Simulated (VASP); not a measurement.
The system is InSe.

```
CELL_PARAMETERS angstrom
2.03923 1.17735 8.60553
-2.03923 1.17735 8.60553
0.00000 -2.35469 8.60553
ATOMIC_POSITIONS crystal
In 0.88860 0.88860 0.88860
In 0.00000 0.00000 0.00000
Se 0.17190 0.17190 0.17190
Se 0.38350 0.38350 0.38350
```

Program: VASP 6.6.1. Alike in all runs: task single point; potentials or basis VASP PAW PBE potentials, release 64 (In_d, Se); no spin polarisation; cell as given; k mesh 8 × 8 × 8; cutoff (eV) 520; smearing fermi-dirac 0.05 eV.

**Question.** Order these runs on this cell by their pressure, lowest first.
A. level SVWN5
B. level RPBE+D3(BJ)
C. level BLYP

**Answer.** B (-6.5 GPa), A (-3.9 GPa), C (2.6 GPa).

Caveats: the PAW data sets were made with another functional, which shifts forces and pressure a little; the cell stands under tension (at least some runs); the dispersion term is far too large for a dense solid, which distorts pressure and volume (at least some runs).

Time and hardware: 3 timed runs behind this (inputs of 4 atoms) needed 7.6 to 12 min of wall time each, on one MPI rank of AMD EPYC 9R45 (Zen 5) or Intel Xeon 6975P-C (Granite Rapids). The hosts were shared, so the times are rough.
